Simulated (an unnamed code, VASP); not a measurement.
## CaSe in VASP and in the unnamed code

File INCAR:

```
SYSTEM = CaSe
PREC = Accurate ; ENCUT = 500
EDIFF = 1E-6 ; ISMEAR = 0
SIGMA = 0.01 ; LREAL = .False.
LASPH = .True. ; NELM = 120
ALGO = Normal ; ISIF = 2
LWAVE = .False. ; LCHARG = .False.
GGA = PE ; NBANDS = 15
GGA_COMPAT = .False.
```

File KPOINTS:

```
Automatic mesh
0
Gamma
  4 4 4
  0 0 0
```

POSCAR

```
CaSe
1.0
    0.0000000000      2.9702381052      2.9702381052
    2.9702381052      0.0000000000      2.9702381052
    2.9702381052      2.9702381052      0.0000000000
Ca Se
1 1
Direct
    0.0000000000      0.0000000000      0.0000000000
    0.5000000000      0.5000000000      0.5000000000
```

Input for the unnamed code:

```yaml
crystal:
  lattice:
    - [0.0, 2.9702381052, 2.9702381052]
    - [2.9702381052, 0.0, 2.9702381052]
    - [2.9702381052, 2.9702381052, 0.0]
  atoms:
    - { symbol: Ca, position: [0.0, 0.0, 0.0] }
    - { symbol: Se, position: [0.5, 0.5, 0.5] }
basis:
  ecutwfc: 420
kpoints:
  mp_grid: { grid: [4, 4, 4] }
hamiltonian:
  xc: pbe
scf:
  occupations: { method: fixed }
  mixing: { algorithm: anderson, beta: 0.77, ndim: 20 }
  initial_density: { chi_scale: 0, normalization: atom }
  max_iter: 58
output:
  forces: true
  stress: true
  eigenvalues: true
```

Alike in both runs: task single point; functional PBE; k mesh 4 × 4 × 4; no spin polarisation.

```csv
,VASP,unnamed code
version,VASP 6.6.1,unnamed code
potentials or method,"VASP PAW PBE potentials, release 64 (Ca_sv, Se)","scalar-relativistic, plane waves, PAW"
plane-wave cutoff (eV),500,420
occupations,"gaussian, width 0.01 eV",fixed
valence electrons in the cell,16,26
```

|  | VASP | unnamed code | unnamed code less VASP |
| --- | --- | --- | --- |
| gap on the k mesh at the Fermi level (eV) | 2.04 | 2.05 | +0.010 |
| least direct gap on the mesh (eV) | 2.97 | 2.98 | +0.008 |
| pressure (GPa) | 0.7 | 0.5 | -0.16 |

VASP's potentials hold 16 valence electrons a cell and the unnamed code's 26, so a difference there can come from the potentials and not from the codes.

The k mesh is coarse, so the values compare programs but aren't converged.

Time and hardware:

|  | VASP | unnamed code |
| --- | --- | --- |
| wall time | not given | 1.9 s |
| run on | 1 core | 1 thread |
| processor | Intel Xeon Platinum 8259CL (Skylake/Cascade Lake) | not recorded |
| launch command | `mpirun -np 1 vasp_std > vasp.out` | `dft run input.yaml --threads 1 --pin off --max-ram 1331MiB --backend cpu --events-out ev --progress --plain --runs-dir out` |

Each run was timed once on a shared host, so it is rough. A time includes anything else that the run computed. The unnamed code was a development build.
